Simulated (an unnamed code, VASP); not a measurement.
**One calculation of Ga2SnSe3, two programs**

File INCAR:

```
SYSTEM = Ga2SnSe3
ALGO     = Normal         ! electronic algorithm
EDIFF    = 1E-7           ! SCF threshold, eV
EDIFFG   = -0.04          ! ionic threshold
ENCUT    = 600            ! plane-wave cutoff, eV
GGA      = PE             ! functional
IBRION   = 2              ! ionic algorithm
ISIF     = 3              ! what is computed and relaxed
ISMEAR   = 0              ! smearing method
LASPH    = .TRUE.         ! aspherical terms in the spheres
LCHARG   = .FALSE.        ! write CHGCAR
LREAL    = .FALSE.        ! projectors in reciprocal space
LWAVE    = .FALSE.        ! write WAVECAR
NELM     = 100            ! most SCF steps
NSW      = 90             ! ionic steps
PREC     = Accurate       ! precision mode
SIGMA    = 0.1            ! smearing width, eV
```

The input KPOINTS:

```
k-points
0
G
  4 4 4
  0 0 0
```

The input POSCAR:

```
Ga2SnSe3
1.0
    4.2864114200      0.0000000000      0.0000000000
    0.0000000000      4.2864114200      0.0000000000
    0.0000000000      0.0000000000      5.0179005700
Ga Sn Se
2 1 3
Direct
    0.0000000000      0.0000000000      0.7184213900
    0.0000000000      0.0000000000      0.2815786100
    0.0000000000      0.0000000000      0.0000000000
    0.0000000000      0.5000000000      0.5000000000
    0.5000000000      0.0000000000      0.5000000000
    0.5000000000      0.5000000000      0.0000000000
```

Input for the unnamed code:

```yaml
crystal:
  lattice:
    - [4.28641142, 0.0, 0.0]
    - [0.0, 4.28641142, 0.0]
    - [0.0, 0.0, 5.01790057]
  atoms:
    - { symbol: Ga, position: [0.0, 0.0, 0.71842139] }
    - { symbol: Ga, position: [0.0, 0.0, 0.28157861] }
    - { symbol: Sn, position: [0.0, 0.0, 0.0] }
    - { symbol: Se, position: [0.0, 0.5, 0.5] }
    - { symbol: Se, position: [0.5, 0.0, 0.5] }
    - { symbol: Se, position: [0.5, 0.5, 0.0] }
basis:
  ecutwfc: 420
kpoints:
  mp_grid: { grid: [4, 4, 4] }
hamiltonian:
  xc: pbe
scf:
  occupations: { method: gaussian, width: 0.1 }
  lower_state_search: "off"
output:
  forces: true
  stress: true
  eigenvalues: true
relax:
  adjacent_minimum: "off"
  f_tol: 0.04
  max_steps: 70
  cell: { stress_tol: 0.4 }
```

Alike in both runs: task relaxation of cell and atoms; functional PBE; k mesh 4 × 4 × 4; occupations gaussian, width 0.1 eV; no spin polarisation.

|  | VASP | unnamed code |
| --- | --- | --- |
| version | VASP 6.6.1 | unnamed code |
| potentials or method | VASP PAW PBE potentials, release 64 (Ga_d, Sn_d, Se), cutoff 600 eV | scalar-relativistic, plane waves, PAW |
| valence electrons in the cell | 58 | 88 |

The unnamed code gave:

- gap on the k mesh at the Fermi level, each at its own relaxed structure (eV): none
- relaxed volume (Å³/atom): 28.27
- relaxed length of the cell vector where the two differ most in proportion (Å): 9.193

Q: Estimate VASP's values.

A: gap on the k mesh at the Fermi level, each at its own relaxed structure (eV): none; relaxed volume (Å³/atom): 27.10; relaxed length of the cell vector where the two differ most in proportion (Å): 8.737.

A gap of «none» marks a metal or a gap that the smearing closes. One of these differences is far larger than is usual between the two programs; its cause wasn't traced. VASP's potentials hold 58 valence electrons a cell and the unnamed code's 88, so a difference there can come from the potentials and not from the codes.

The k mesh is coarse, so the values compare programs but aren't converged. Noted on VASP's run: the volume moved by over 15 %.

Time and hardware:

- unnamed code: 63 s of wall time on 1 thread of an AMD EPYC 9R45 (Zen 5), started by `dft run input.yaml --threads 1 --pin off --max-ram 2560MiB --backend cpu --events-out ev --progress --plain --runs-dir out`.

Each time is that of a single run on a host shared with other jobs, which can slow it. The unnamed code's time covers its whole relaxation, of 26 steps. The unnamed code was a development build.
